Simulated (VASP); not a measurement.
# TlS (R-3m) in VASP: single point with LDA

Aim: the single point of TlS with LDA.

Program: VASP 6.6.1. These are calculated values, not measurements. Logs are shortened: lines on timing, memory, paths and dates and some standing lists are left out, and cuts for length are marked.

### 1 The cell of the first run

The structure is trigonal, space group R-3m (No. 166). Conventional cell: a = 4.003 Å, b = 4.003 Å, c = 21.911 Å, α = 90.00°, β = 90.00°, γ = 120.00°. Tl (site symmetry -3m) has 6 S at 2.75 Å within 3.6 Å. Tl (site symmetry -3m) has 6 S at 3.16 Å and 12 Tl at 4.00 to 4.32 Å within 4.4 Å. S (site symmetry 3m) has 6 Tl at 2.75 to 3.16 Å within 3.6 Å.

### 2 Single point, LDA

INCAR reads:

```
SYSTEM = TlS
PREC = Accurate ; ENCUT = 500
EDIFF = 1E-6 ; ISMEAR = -1
SIGMA = 0.05 ; LREAL = .False.
LASPH = .True. ; NELM = 120
ALGO = Normal ; ISIF = 2
LWAVE = .False. ; LCHARG = .False.
GGA = CA ; NBANDS = 27
GGA_COMPAT = .False.
```

KPOINTS reads:

```
regular mesh
0
Gamma
  4 4 4
  0 0 0
```

POSCAR reads:

```
TlS
1.0
    7.6604050000      0.0000000000      0.0000000000
    6.6146798972      3.8636530152      0.0000000000
    6.6146798972      1.7903100481      3.4238289317
Tl S
2 2
Direct
    0.0000000000      0.0000000000      0.0000000000
    0.5000000000      0.5000000000      0.5000000000
    0.7351030000      0.7351030000      0.7351030000
    0.2648970000      0.2648970000      0.2648970000
```

Potentials or basis: VASP PAW LDA potentials, release 64 (Tl_d, S).

Launch:

```bash
> cat potpaw_LDA.64/Tl_d/POTCAR potpaw_LDA.64/S/POTCAR > POTCAR
> mpirun -np 1 vasp_std > vasp.out
```

OUTCAR:

```text
SYSTEM = TlS
   PREC = Accurate
   ENCUT = 500
   EDIFF = 1E-6
   ISMEAR = -1
   LREAL = .False.
   LASPH = .True.
   NELM = 120
   ISIF = 2
   GGA = CA

 ion  position               nearest neighbor table
   1  0.000  0.000  0.000-   3 2.75   4 2.75   4 2.75   3 2.75   3 2.75   4 2.75
   2  0.500  0.500  0.500-   4 3.16   3 3.16   3 3.16   4 3.16   4 3.16   3 3.16
   3  0.735  0.735  0.735-   1 2.75   1 2.75   1 2.75   2 3.16   2 3.16   2 3.16
   4  0.265  0.265  0.265-   1 2.75   1 2.75   1 2.75   2 3.16   2 3.16   2 3.16

  LATTYP: Found a trigonal (rhomboedric) cell.
 ALAT       =     7.6604050000
 COS(alpha) =     0.8634895801

  Lattice vectors:

 A1 = (   7.6604050000,   0.0000000000,   0.0000000000)
 A2 = (   6.6146798972,   3.8636530152,   0.0000000000)
 A3 = (   6.6146798972,   1.7903100481,   3.4238289317)

Analysis of symmetry for initial positions (statically):
=====================================================================
 Subroutine PRICEL returns:
 Original cell was already a primitive cell.

 Routine SETGRP: Setting up the symmetry group for a
 trigonal (rhombohedral) supercell.

 Subroutine GETGRP returns: Found 12 space group operations
 (whereof 12 operations were pure point group operations)
 out of a pool of 12 trial point group operations.

The static configuration has the point symmetry D_3d.

Analysis of symmetry for dynamics (positions and initial velocities):
=====================================================================
 Subroutine PRICEL returns:
 Original cell was already a primitive cell.

 Routine SETGRP: Setting up the symmetry group for a
 trigonal (rhombohedral) supercell.

 Subroutine GETGRP returns: Found 12 space group operations
 (whereof 12 operations were pure point group operations)
 out of a pool of 12 trial point group operations.

The dynamic configuration has the point symmetry D_3d.

 Subroutine INISYM returns: Found 12 space group operations
 (whereof 12 operations are pure point group operations),
 and found     1 'primitive' translations

----------------------------------------------------------------------------------------

                                     Primitive cell

  volume of cell :     101.3356

  direct lattice vectors                    reciprocal lattice vectors
     7.660405000  0.000000000  0.000000000     0.130541401 -0.223490458 -0.135337477
     6.614679897  3.863653015  0.000000000     0.000000000  0.258822414 -0.135337477
     6.614679897  1.790310048  3.423828932     0.000000000  0.000000000  0.292070667

  length of vectors
     7.660405000  7.660405000  7.660405000     0.292070667  0.292070667  0.292070667

  position of ions in fractional coordinates (direct lattice)
     0.000000000  0.000000000  0.000000000
     0.500000000  0.500000000  0.500000000
     0.735103000  0.735103000  0.735103000
     0.264897000  0.264897000  0.264897000

  ion indices of the primitive-cell ions
   primitive index   ion index
                 1           1
                 2           2
                 3           3
                 4           4

----------------------------------------------------------------------------------------

 KPOINTS: regular mesh

Automatic generation of k-mesh.
 Grid dimensions read from file:
 generate k-points for:    4    4    4

 Generating k-lattice:

  Cartesian coordinates                     Fractional coordinates (reciprocal lattice)
     0.032635350 -0.055872614 -0.033834369     0.250000000 -0.000000000 -0.000000000
     0.000000000  0.064705603 -0.033834369     0.000000000  0.250000000  0.000000000
     0.000000000  0.000000000  0.073017667     0.000000000  0.000000000  0.250000000

  Length of vectors
     0.073017667  0.073017667  0.073017667

  Shift w.r.t. Gamma in fractional coordinates (k-lattice)
     0.000000000  0.000000000  0.000000000

 Subroutine IBZKPT returns following result:
 ===========================================

 Found     13 irreducible k-points:

 Following reciprocal coordinates:
            Coordinates               Weight
  0.000000  0.000000  0.000000      1.000000
  0.250000 -0.000000 -0.000000      6.000000
  0.500000 -0.000000 -0.000000      3.000000
  0.250000  0.250000 -0.000000      6.000000
  0.500000  0.250000 -0.000000     12.000000
 -0.250000  0.250000  0.000000      6.000000
  0.500000  0.500000 -0.000000      3.000000
  0.250000  0.250000  0.250000      2.000000
  0.500000  0.250000  0.250000      6.000000
 -0.250000  0.250000  0.250000      6.000000
  0.500000  0.500000  0.250000      6.000000
 -0.250000  0.500000  0.250000      6.000000
  0.500000  0.500000  0.500000      1.000000
   k-points           NKPTS =     13   k-points in BZ     NKDIM =     13   number of bands    NBANDS=     27
   number of dos      NEDOS =    301   number of ions     NIONS =      4
   total plane-waves  NPLWV = 175616
   dimension x,y,z NGX =    56 NGY =   56 NGZ =   56
   dimension x,y,z NGXF=   112 NGYF=  112 NGZF=  112
   ions per type =               2   2
   NGX,Y,Z   is equivalent  to a cutoff of  12.15, 12.15, 12.15 a.u.
   NGXF,Y,Z  is equivalent  to a cutoff of  24.31, 24.31, 24.31 a.u.
 SYSTEM =  TlS
   PREC   = accura    normal or accurate (medium, high low for compatibility)
   ISTART =      0    job   : 0-new  1-cont  2-samecut
   ICHARG =      2    charge: 1-file 2-atom 10-const
   ISPIN  =      1    spin polarized calculation?
   LNONCOLLINEAR =      F non collinear calculations
   LSORBIT =      F    spin-orbit coupling
   LASPH  =      T    aspherical Exc in radial PAW
   ENCUT  =  500.0 eV  36.75 Ry    6.06 a.u.  13.97 13.97 13.97*2*pi/ulx,y,z
   NELM   =    120;   NELMIN=  2; NELMDL= -5     # of ELM steps
   EDIFF  = 0.1E-05   stopping-criterion for ELM
   LREAL  =      F    real-space projection
   EDIFFG = 0.1E-04   stopping-criterion for IOM
   NSW    =      0    number of steps for IOM
   IBRION =     -1    ionic relax: 0-MD 1-quasi-New 2-CG
   NFREE  =      0    steps in history (QN), initial steepest desc. (CG)
   ISIF   =      2    stress and relaxation
   ISYM   =      2    0-nonsym 1-usesym 2-fastsym
   POTIM  = 0.5000    time-step for ionic-motion
   TEBEG  =    0.0;   TEEND  =   0.0 temperature during run
   PSTRESS=    0.0 pullay stress
   NELECT =      38.0000    total number of electrons
   NUPDOWN=      -1.0000    fix difference up-down
   EMIN   =  10.00;   EMAX   =-10.00  energy-range for DOS
   EFERMI =   0.00;   METHOD = LEGACY
   ISMEAR =    -1;   SIGMA  =   0.05  broadening in eV -4-tet -1-fermi 0-gaus
   EFERMI_NEDOS =   21; number of points for ismear=-14 and -15
   IALGO  =     38    algorithm
   IMIX   =      4    mixing-type and parameters
     AMIX     =   0.40;   BMIX     =  1.00
     AMIX_MAG =   1.60;   BMIX_MAG =  1.00
  volume/ion in A,a.u.               =      25.33       170.96
  Fermi-wavevector in a.u.,A,eV,Ry     =   1.180544  2.230904 18.962214  1.393683
  Thomas-Fermi vector in A             =   2.316834
   LORBIT       =      0    0 simple, 1 ext, 2 COOP (PROOUT), +10 PAW based schemes
   GGA     = CA    functional components
   LHFCALC =     F    Hartree Fock is set to
   AEXX    =    0.0000 exact exchange contribution
   IVDW    =     0    specifies the selected vdW correction
   LEPSILON=     F    determine dielectric tensor
   LRPA    =     F    only Hartree local field effects (RPA)
 non-spin polarized calculation
  energy-cutoff  :      500.00
  volume of cell :      101.34
 maximum number of plane-waves:      2595
   NGX = 27   NGY = 27   NGZ = 27

 number of electron      37.9999998 magnetization

 Free energy of the ion-electron system (eV)
  ---------------------------------------------------
  ext. energy  EPLUGINS =         0.00000000
  ---------------------------------------------------
  free energy    TOTEN  =       -15.98613604 eV

  energy without entropy =      -15.97823073  energy(sigma->0) =      -15.98218338

 E-fermi :   4.5440     XC(G=0): -10.0210

 val. band max:        4.4869085911   @ k =   0.5000  -0.0000  -0.0000
 cond. band min:       4.8154931789   @ k =   0.5000   0.5000   0.5000
 fundamental gap:      0.3285845878
 Fermi energy:         4.5440293240

 k-point     1 :       0.0000    0.0000    0.0000
  band No.  band energies     occupation
      1      -8.4648      2.00000
      2      -7.2820      2.00000
      3      -6.4778      2.00000
      4      -6.4778      2.00000
      5      -6.3650      2.00000
      6      -6.2608      2.00000
[... 19 lines left out ...]
     26      12.2772      0.00000
     27      12.4674      0.00000

 k-point     2 :       0.2500   -0.0000   -0.0000
  band No.  band energies     occupation
      1      -8.0517      2.00000
      2      -7.6726      2.00000
      3      -6.4233      2.00000
      4      -6.3445      2.00000
      5      -6.2826      2.00000
      6      -6.2357      2.00000
[... 19 lines left out ...]
     26      10.9891      0.00000
     27      11.5732      0.00000

 k-point     3 :       0.5000   -0.0000   -0.0000
  band No.  band energies     occupation
      1      -8.0006      2.00000
      2      -7.4257      2.00000
      3      -6.4085      2.00000
      4      -6.3837      2.00000
      5      -6.2198      2.00000
      6      -6.1641      2.00000
[... 19 lines left out ...]
     26      11.1193      0.00000
     27      11.2246      0.00000

 k-point     4 :       0.2500    0.2500   -0.0000
  band No.  band energies     occupation
      1      -8.0194      2.00000
      2      -7.7108      2.00000
      3      -6.4232      2.00000
      4      -6.3438      2.00000
      5      -6.2881      2.00000
      6      -6.2375      2.00000
[... 19 lines left out ...]
     26      10.8918      0.00000
     27      11.9637      0.00000
[... 186 lines left out ...]
      4      -6.3530      2.00000
      5      -6.2879      2.00000
      6      -6.2355      2.00000
[... 19 lines left out ...]
     26      11.4556      0.00000
     27      11.8408      0.00000

 k-point    12 :      -0.2500    0.5000    0.2500
  band No.  band energies     occupation
      1      -7.8422      2.00000
      2      -7.6900      2.00000
      3      -6.3233      2.00000
      4      -6.2756      2.00000
      5      -6.2587      2.00000
      6      -6.1600      2.00000
[... 19 lines left out ...]
     26      11.4718      0.00000
     27      12.4664      0.00000

 k-point    13 :       0.5000    0.5000    0.5000
  band No.  band energies     occupation
      1      -8.3480      2.00000
      2      -7.5020      2.00000
      3      -6.4753      2.00000
      4      -6.4753      2.00000
      5      -6.3476      2.00000
      6      -6.2577      2.00000
[... 19 lines left out ...]
     26      10.6796      0.00000
     27      13.3581      0.00000

------------------------ aborting loop because EDIFF is reached ----------------------------------------

  FORCE on cell =-STRESS in cart. coord.  units (eV):
  Direction    XX          YY          ZZ          XY          YZ          ZX
  --------------------------------------------------------------------------------------
  -------------------------------------------------------------------------------------
  Total       -2.7830680     -1.9711348     -1.9304900     -0.2371262     -0.0388649     -0.1435948
  in kB      -44.0020076    -31.1648469    -30.5222288     -3.7491107     -0.6144786     -2.2703215
  external PRESSURE =     -35.2296945 kB  Pullay stress =       0.0000000 kB

 VOLUME and BASIS-vectors are now :
 -----------------------------------------------------------------------------
  energy-cutoff  :      500.00
  volume of cell :      101.34
      direct lattice vectors                 reciprocal lattice vectors
     7.660405000  0.000000000  0.000000000     0.130541401 -0.223490458 -0.135337477
     6.614679897  3.863653015  0.000000000     0.000000000  0.258822414 -0.135337477
     6.614679897  1.790310048  3.423828932     0.000000000  0.000000000  0.292070667

 POSITION                                       TOTAL-FORCE (eV/Angst)
 -----------------------------------------------------------------------------------
      0.00000      0.00000      0.00000         0.000000      0.000000      0.000000
     10.44488      2.82698      1.71191         0.000000     -0.000000      0.000000
     15.35613      4.15625      2.51687         0.015611      0.004225      0.002559
      5.53364      1.49772      0.90696        -0.015611     -0.004225     -0.002559
 -----------------------------------------------------------------------------------
    total drift:                                0.000000      0.000000      0.000000

  FREE ENERGIE OF THE ION-ELECTRON SYSTEM (eV)
  ---------------------------------------------------
  free  energy   TOTEN  =       -15.9861360398 eV

  energy  without entropy=      -15.9782307285  energy(sigma->0) =      -15.98218338
```

It took 97 s on 1 thread of Intel Xeon 8481C, shared host; peak memory 0.32 GiB.

Results:

```
Free energy            : -15.9861 eV
Pressure               : -3.5 GPa
Largest force          : 0.016 eV/Å
Band gap on the k mesh : zero (bands 19 and 20 overlap by 0.33 eV)
```

Forces in eV/Å, atoms in the order of the input:
```
Tl   0.000  0.000  0.000
Tl   0.000  0.000  0.000
S    0.016  0.004  0.003
S   -0.016 -0.004 -0.003
```

Caveat: the k points lie up to 0.46 Å⁻¹ apart; spin-orbit coupling is left out, which moves the levels of the heavy elements.

The gap in the log of VASP goes by the Fermi energy; the results here count the filled bands.